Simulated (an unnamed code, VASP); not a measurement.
One calculation of TaHg2P3, two programs

```
Ta Hg P
1.0
     6.45063    0.00000    0.00000
    -3.22532    5.58641    0.00000
     0.00000    0.00000    3.55783
Ta Hg P
1 2 3
Cartesian
  0.0000 0.0000 0.0000
  0.0000 3.7243 0.0000
  3.2253 1.8621 0.0000
  3.2253 0.0000 1.7789
  1.6127 2.7932 1.7789
  -1.6127 2.7932 1.7789
```

Change from the starting cell: species swapped into the TmB2Ru3 type (P6/mmm, No. 191).

Alike in both runs: task single point; functional PBE; k mesh 3 × 3 × 6; occupations gaussian, width 0.1 eV; no spin polarisation.

|  | VASP | unnamed code |
| --- | --- | --- |
| version | VASP 6.6.1 | unnamed code |
| potentials or method | VASP PAW PBE potentials, release 64 (Ta_pv, Hg, P) | scalar-relativistic, plane waves, PAW |
| plane-wave cutoff (eV) | 520 | 420 |
| valence electrons in the cell | 50 | 68 |

```csv
,VASP,unnamed code,unnamed code less VASP
gap on the k mesh at the Fermi level (eV),none,none,-
pressure (GPa),1.9,1.3,-0.53
"traceless stress, the component that is largest in VASP (GPa)",5.74,5.55,-0.195
```

A gap of «none» marks a metal or a gap that the smearing closes. VASP's potentials hold 50 valence electrons a cell and the unnamed code's 68, so a difference there can come from the potentials and not from the codes.

The k mesh is coarse, so the values compare programs but aren't converged. Neither program's run includes spin-orbit coupling.

Time and hardware:

|  | VASP | unnamed code |
| --- | --- | --- |
| wall time | not given | 3 s |
| run on | 1 core | 1 thread |
| processor | AMD EPYC 9R45 (Zen 5) | Arm Neoverse V2 |
| launch command | `mpirun -np 1 vasp_std > vasp.out` | `dft run input.yaml --threads 1 --pin off --max-ram 2048MiB --backend cpu --events-out ev --progress --plain --runs-dir out` |

Each run was timed once on a host shared with other jobs, which can slow it. A time includes anything else that the run computed. The unnamed code was a development build.
